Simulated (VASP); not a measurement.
# WS2 in VASP: single point with LDA

Aim: the single point of WS2 with LDA.

Everything below comes from runs of VASP 6.6.1. Logs are shortened: lines on timing, memory, paths and dates and some standing lists are left out, and cuts for length are marked.

## Step 1: The cell of the first run

The cell holds a slab with vacuum, 3 atoms: a = 3.184 Å, b = 3.184 Å, c = 16.951 Å, α = 90.00°, β = 90.00°, γ = 120.00°.

## Step 2: Single point, LDA, non-collinear spin, zero start, spin-orbit coupling

Input file INCAR:

```
SYSTEM = WS2
ALGO = Normal
EDIFF = 1E-6
ENCUT = 500
GGA_COMPAT = .FALSE.
ISIF = 2
ISMEAR = 1
LASPH = .TRUE.
LCHARG = .FALSE.
LMAXMIX = 4
LNONCOLLINEAR = .TRUE.
LORBIT = 11
LORBMOM = .TRUE.
LREAL = .FALSE.
LSORBIT = .TRUE.
LWAVE = .FALSE.
MAGMOM = 0 0 0 0 0 0 0 0 0
NBANDS = 39
NELM = 200
PREC = Accurate
SIGMA = 0.1
```

Input file KPOINTS:

```
k-points
0
G
  12 12 2
  0 0 0
```

Input file POSCAR:

```
WS2
1.0
    3.1835200000      0.0000000000      0.0000000000
   -1.5917600000      2.7570100000      0.0000000000
    0.0000000000      0.0000000000     16.9505800000
W S
1 2
Direct
    0.3333333333      0.6666666667      0.0000000000
    0.6666666667      0.3333333333      0.9080000000
    0.6666666667      0.3333333333      0.0920000000
```

Potentials or basis: VASP PAW LDA potentials, release 64 (W_sv, S).

The run is started by

```
cat potpaw_LDA.64/W_sv/POTCAR potpaw_LDA.64/S/POTCAR > POTCAR
mpirun -np 1 vasp_ncl > vasp.out
```

OUTCAR:

```text
SYSTEM = WS2
   EDIFF = 1E-6
   ENCUT = 500
   ISIF = 2
   ISMEAR = 1
   LASPH = .TRUE.
   LNONCOLLINEAR = .TRUE.
   LORBIT = 11
   LREAL = .FALSE.
   LSORBIT = .TRUE.
   NELM = 200
   PREC = Accurate

 ion  position               nearest neighbor table
   1  0.333  0.667  0.000-   2 2.41   3 2.41   2 2.41   3 2.41   2 2.41   3 2.41
   2  0.667  0.333  0.908-   1 2.41   1 2.41   1 2.41
   3  0.667  0.333  0.092-   1 2.41   1 2.41   1 2.41

  LATTYP: Found a hexagonal cell.
 ALAT       =     3.1835200000
 C/A-ratio  =     5.3244773081

  Lattice vectors:

 A1 = (   3.1835200000,   0.0000000000,   0.0000000000)
 A2 = (  -1.5917600000,   2.7570100000,   0.0000000000)
 A3 = (   0.0000000000,   0.0000000000,  16.9505800000)

Analysis of symmetry for initial positions (statically):
=====================================================================
 Subroutine PRICEL returns:
 Original cell was already a primitive cell.

 Routine SETGRP: Setting up the symmetry group for a
 hexagonal supercell.

 Subroutine GETGRP returns: Found 12 space group operations
 (whereof 12 operations were pure point group operations)
 out of a pool of 24 trial point group operations.

The static configuration has the point symmetry D_3h.

Analysis of symmetry for dynamics (positions and initial velocities):
=====================================================================
 Subroutine PRICEL returns:
 Original cell was already a primitive cell.

 Routine SETGRP: Setting up the symmetry group for a
 hexagonal supercell.

 Subroutine GETGRP returns: Found 12 space group operations
 (whereof 12 operations were pure point group operations)
 out of a pool of 24 trial point group operations.

The dynamic configuration has the point symmetry D_3h.

Analysis of structural, dynamic, and magnetic symmetry:
=====================================================================
 Subroutine PRICEL returns:
 Original cell was already a primitive cell.

 Routine SETGRP: Setting up the symmetry group for a
 hexagonal supercell.

 Subroutine GETGRP returns: Found 12 space group operations
 (whereof 12 operations were pure point group operations)
 out of a pool of 24 trial point group operations.

The overall configuration has the point symmetry D_3h.

 Subroutine INISYM returns: Found 12 space group operations
 (whereof 12 operations are pure point group operations),
 and found     1 'primitive' translations

----------------------------------------------------------------------------------------

                                     Primitive cell

  volume of cell :     148.7752

  direct lattice vectors                    reciprocal lattice vectors
     3.183520000  0.000000000  0.000000000     0.314117706  0.181355889  0.000000000
    -1.591760000  2.757010000  0.000000000     0.000000000  0.362711778  0.000000000
     0.000000000  0.000000000 16.950580000     0.000000000  0.000000000  0.058995031

  length of vectors
     3.183520000  3.183520698 16.950580000     0.362711858  0.362711778  0.058995031

  position of ions in fractional coordinates (direct lattice)
     0.333333333  0.666666667  0.000000000
     0.666666667  0.333333333  0.908000000
     0.666666667  0.333333333  0.092000000

  ion indices of the primitive-cell ions
   primitive index   ion index
                 1           1
                 2           2
                 3           3

----------------------------------------------------------------------------------------

 KPOINTS: k-points

Automatic generation of k-mesh.
 Grid dimensions read from file:
 generate k-points for:   12   12    2

 Generating k-lattice:

  Cartesian coordinates                     Fractional coordinates (reciprocal lattice)
     0.026176476  0.015112991  0.000000000     0.083333333 -0.000000000  0.000000000
     0.000000000  0.030225982  0.000000000     0.000000000  0.083333333  0.000000000
     0.000000000  0.000000000  0.029497516     0.000000000  0.000000000  0.500000000

  Length of vectors
     0.030225988  0.030225982  0.029497516
[... 98 lines left out ...]

 Free energy of the ion-electron system (eV)
  ---------------------------------------------------
  ext. energy  EPLUGINS =         0.00000000
  ---------------------------------------------------
  free energy    TOTEN  =       -26.88660339 eV

  energy without entropy =      -26.88664460  energy(sigma->0) =      -26.88661712

 E-fermi :  -1.1585     XC(G=0):  -4.6370

 val. band max:       -1.2425938976   @ k =   0.3333   0.3333   0.0000
 cond. band min:       0.2747101005   @ k =   0.3333   0.3333   0.0000
 fundamental gap:      1.5173039981
 Fermi energy:        -1.1585439434

 k-point     1 :       0.0000    0.0000    0.0000
  band No.  band energies     occupation
      1     -75.0014      1.00000
      2     -75.0014      1.00000
      3     -45.3351      1.00000
      4     -45.3351      1.00000
      5     -36.6885      1.00000
      6     -36.6885      1.00000
[... 973 lines left out ...]
     37       6.2543      0.00000
     38       6.2943      0.00000

 [... further k-points ...]

 [bands above 38 left out]

------------------------ aborting loop because EDIFF is reached ----------------------------------------

  FORCE on cell =-STRESS in cart. coord.  units (eV):
  Direction    XX          YY          ZZ          XY          YZ          ZX
  --------------------------------------------------------------------------------------
  -------------------------------------------------------------------------------------
  Total       -2.0453992     -2.0454004     -1.0691351      0.0000000     -0.0000000      0.0000000
  in kB      -22.0271437    -22.0271565    -11.5136415      0.0000000     -0.0000000      0.0000000
  external PRESSURE =     -18.5226472 kB  Pullay stress =       0.0000000 kB

 VOLUME and BASIS-vectors are now :
 -----------------------------------------------------------------------------
  energy-cutoff  :      500.00
  volume of cell :      148.78
      direct lattice vectors                 reciprocal lattice vectors
     3.183520000  0.000000000  0.000000000     0.314117706  0.181355889  0.000000000
    -1.591760000  2.757010000  0.000000000     0.000000000  0.362711778  0.000000000
     0.000000000  0.000000000 16.950580000     0.000000000  0.000000000  0.058995031

 POSITION                                       TOTAL-FORCE (eV/Angst)
 -----------------------------------------------------------------------------------
     -0.00000      1.83801      0.00000         0.000000     -0.000000      0.000000
      1.59176      0.91900     15.39113        -0.000000      0.000000      0.332403
      1.59176      0.91900      1.55945        -0.000000      0.000000     -0.332403
 -----------------------------------------------------------------------------------
    total drift:                               -0.000000      0.000008      0.000000

  FREE ENERGIE OF THE ION-ELECTRON SYSTEM (eV)
  ---------------------------------------------------
  free  energy   TOTEN  =       -26.8866033882 eV

  energy  without entropy=      -26.8866445957  energy(sigma->0) =      -26.88661712

 orbital moment (x)

 # of ion     p       d       tot
 ----------------------------------------
  1        -0.000   0.000   0.000
  2        -0.000   0.000  -0.000
  3        -0.000   0.000  -0.000
 ----------------------------------------
           -0.000   0.000  -0.000

 orbital moment (y)

 # of ion     p       d       tot
 ----------------------------------------
  1        -0.000   0.000   0.000
  2         0.000   0.000   0.000
  3         0.000   0.000   0.000
 ----------------------------------------
            0.000   0.000   0.000

 orbital moment (z)

 # of ion     p       d       tot
 ----------------------------------------
  1         0.000   0.000   0.000
  2         0.000   0.000   0.000
  3         0.000   0.000   0.000
 ----------------------------------------
            0.000   0.000   0.000

 Spin-Orbit-Coupling matrix elements

 Ion:    1  E_soc:     -1.5175462
 l=   1
     0.0000000    -0.2250301    -0.2259631
    -0.2250301     0.0000000    -0.2250301
    -0.2259631    -0.2250301     0.0000000
 l=   2
     0.0000000    -0.0052581     0.0000000    -0.0052581    -0.0230904
    -0.0052581     0.0000000    -0.0170643    -0.0044988    -0.0052581
     0.0000000    -0.0170643     0.0000000    -0.0170643     0.0000000
    -0.0052581    -0.0044988    -0.0170643     0.0000000    -0.0052581
    -0.0230904    -0.0052581     0.0000000    -0.0052581     0.0000000
 l=   3
     0.0000000     0.0000000     0.0000000     0.0000000     0.0000000     0.0000000     0.0000000
     0.0000000     0.0000000     0.0000000     0.0000000     0.0000000     0.0000000     0.0000000
     0.0000000     0.0000000     0.0000000     0.0000000     0.0000000     0.0000000     0.0000000
     0.0000000     0.0000000     0.0000000     0.0000000     0.0000000     0.0000000     0.0000000
[... 29 lines left out ...]
 l=   2
     0.0000000     0.0000000     0.0000000     0.0000000     0.0000000
     0.0000000     0.0000000     0.0000000     0.0000000     0.0000000
     0.0000000     0.0000000     0.0000000     0.0000000     0.0000000
     0.0000000     0.0000000     0.0000000     0.0000000     0.0000000
     0.0000000     0.0000000     0.0000000     0.0000000     0.0000000
 l=   3
     0.0000000     0.0000000     0.0000000     0.0000000     0.0000000     0.0000000     0.0000000
     0.0000000     0.0000000     0.0000000     0.0000000     0.0000000     0.0000000     0.0000000
     0.0000000     0.0000000     0.0000000     0.0000000     0.0000000     0.0000000     0.0000000
     0.0000000     0.0000000     0.0000000     0.0000000     0.0000000     0.0000000     0.0000000
     0.0000000     0.0000000     0.0000000     0.0000000     0.0000000     0.0000000     0.0000000
     0.0000000     0.0000000     0.0000000     0.0000000     0.0000000     0.0000000     0.0000000
     0.0000000     0.0000000     0.0000000     0.0000000     0.0000000     0.0000000     0.0000000

 total charge

# of ion       s       p       d       tot
------------------------------------------
    1        2.322   6.328   3.422  12.072
    2        1.356   2.351   0.000   3.708
    3        1.356   2.351   0.000   3.708
--------------------------------------------------
tot          5.035  11.031   3.422  19.488

 magnetization (x)

# of ion       s       p       d       tot
------------------------------------------
    1        0.000  -0.000   0.000   0.000
    2        0.000  -0.000   0.000  -0.000
    3        0.000   0.000   0.000   0.000
--------------------------------------------------
tot          0.000   0.000   0.000   0.000

 magnetization (y)

# of ion       s       p       d       tot
------------------------------------------
    1       -0.000   0.000   0.000  -0.000
    2        0.000   0.000   0.000   0.000
    3        0.000   0.000   0.000   0.000
--------------------------------------------------
tot         -0.000   0.000   0.000  -0.000

 magnetization (z)

# of ion       s       p       d       tot
------------------------------------------
    1        0.000   0.000  -0.000  -0.000
    2        0.000  -0.000   0.000  -0.000
    3        0.000  -0.000   0.000   0.000
--------------------------------------------------
tot          0.000  -0.000  -0.000  -0.000
```

Wall time 31 min (1 thread of Oxide Virtual Turin-like, shared host); peak memory 0.67 GiB.

Results:

- Free energy: -26.8866 eV
- Largest force: 0.332 eV/Å
- Net moment: 0.00 μB per cell
- Valence electrons inside the program's atomic spheres: W 12.07; S 3.71

Forces in eV/Å, atoms in the order of the input:
```
W    0.000  0.000  0.000
S    0.000  0.000  0.332
S    0.000  0.000 -0.332
```

Moments on the atoms (μB; x, y, z):
```
W   0.00 0.00 0.00
S   0.00 0.00 0.00
S   0.00 0.00 0.00
```

Caveat: there is no dipole correction, which matters where the two faces differ.
